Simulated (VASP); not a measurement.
Write the native input for VASP 6.6.1 that does the following.

```yaml
Task: single point
Functional: PBE
Potentials_or_basis: VASP PAW PBE potentials, release 64 (C)
Cutoff: 520 eV
k_mesh: 9 × 9 × 1
Occupations: gaussian, width 0.1 eV
Spin: no spin polarisation
Dipole_correction: yes
Further_INCAR_settings: ALGO = Normal; EDIFF = 1e-06; NBANDS = 11; NELMDL = -8
```

The structure of C lies in POSCAR:

```
C
1.0
    2.5795255378      0.0000000000      0.0000000000
   -1.2897627689      2.2339346454      0.0000000000
    0.0000000000      0.0000000000     28.0000000000
C
2
Direct
    0.3333333333      0.6666666667      0.5054285714
    0.6666666667      0.3333333333      0.4945714286
```

The input as run:

INCAR

```
SYSTEM = C
ALGO     = Normal         ! electronic algorithm
DIPOL    = 0.5 0.5 0.500
EDIFF    = 1E-6           ! SCF threshold, eV
ENCUT    = 520            ! plane-wave cutoff, eV
GGA      = PE             ! functional
GGA_COMPAT= .False.      
IDIPOL   = 3            
ISIF     = 2              ! what is computed and relaxed
ISMEAR   = 0              ! smearing method
LASPH    = .True.         ! aspherical terms in the spheres
LCHARG   = .True.         ! write CHGCAR
LDIPOL   = .True.       
LELF     = .True.         ! ELF
LREAL    = .False.        ! projectors in reciprocal space
LVACPOTAV= .True.       
LVHAR    = .True.       
LWAVE    = .False.        ! write WAVECAR
NBANDS   = 11             ! bands
NELM     = 120            ! most SCF steps
NELMDL   = -8           
PREC     = Accurate       ! precision mode
SIGMA    = 0.1            ! smearing width, eV
```

KPOINTS

```
k-points
0
Gamma
  9 9 1
  0 0 0
```

Potentials or basis: VASP PAW PBE potentials, release 64 (C).

Command:

```bash
$ cat potpaw_PBE.64/C/POTCAR > POTCAR
$ mpirun -np 1 vasp_std > vasp.out
```

It gave:

```json
{"Largest force": "4.959 eV/Å", "Band gap on the k mesh": "zero (filled and empty bands touch)"}
```

Wall time 38 s on 1 thread of Intel Xeon 8481C (shared host), peak memory 0.26 GiB.
